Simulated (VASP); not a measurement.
Set up this calculation in VASP 6.6.1, as the native input.

| Quantity | Value |
| --- | --- |
| Task | single point |
| Functional | PBE |
| Potentials or basis | VASP PAW PBE potentials, release 64 (Br, O) |
| Cutoff | 600 eV |
| k mesh | 12 × 12 × 12 |
| Occupations | fermi-dirac, width 0.0612256 eV |
| Spin | no spin polarisation |
| Dipole correction | no |
| Further INCAR settings | ALGO = Normal; EDIFF = 1e-06; NBANDS = 16 |

The structure of BrO2 (fluorite type) lies in POSCAR:

```
BrO2
1.0
    0.0000000000      2.6273121117      2.6273121117
    2.6273121117      0.0000000000      2.6273121117
    2.6273121117      2.6273121117      0.0000000000
Br O
1 2
Direct
    0.0000000000      0.0000000000      0.0000000000
    0.2500000000      0.2500000000      0.2500000000
    0.7500000000      0.7500000000      0.7500000000
```

These files were run (other wordings do the same):

INCAR

```
SYSTEM = BrO2
  ALGO = Normal
  EDIFF = 1E-6
  ENCUT = 600
  GGA = PE
  GGA_COMPAT = .False.
  ISIF = 2
  ISMEAR = -1
  LASPH = .True.
  LCHARG = .False.
  LREAL = .False.
  LWAVE = .False.
  NBANDS = 16
  NELM = 120
  PREC = Accurate
  SIGMA = 0.06122561905347299
```

KPOINTS

```
k-points
0
Gamma
  12 12 12
  0 0 0
```

Potentials or basis: VASP PAW PBE potentials, release 64 (Br, O).

Run with:

```sh
$ cat potpaw_PBE.64/Br/POTCAR potpaw_PBE.64/O/POTCAR > POTCAR
$ mpirun -np 1 vasp_std > vasp.out
```

It gave:

```yaml
Pressure: 2.1 GPa
Band_gap_on_the_k_mesh: zero (an odd number of electrons rules out a gap without spin polarisation)
```

Caveat: an odd number of electrons without spin polarisation forces a metal; a magnetic or distorted state may lie lower.

Wall time 36 s on 1 thread of Intel Xeon 8481C (shared host), peak memory 0.2 GiB.
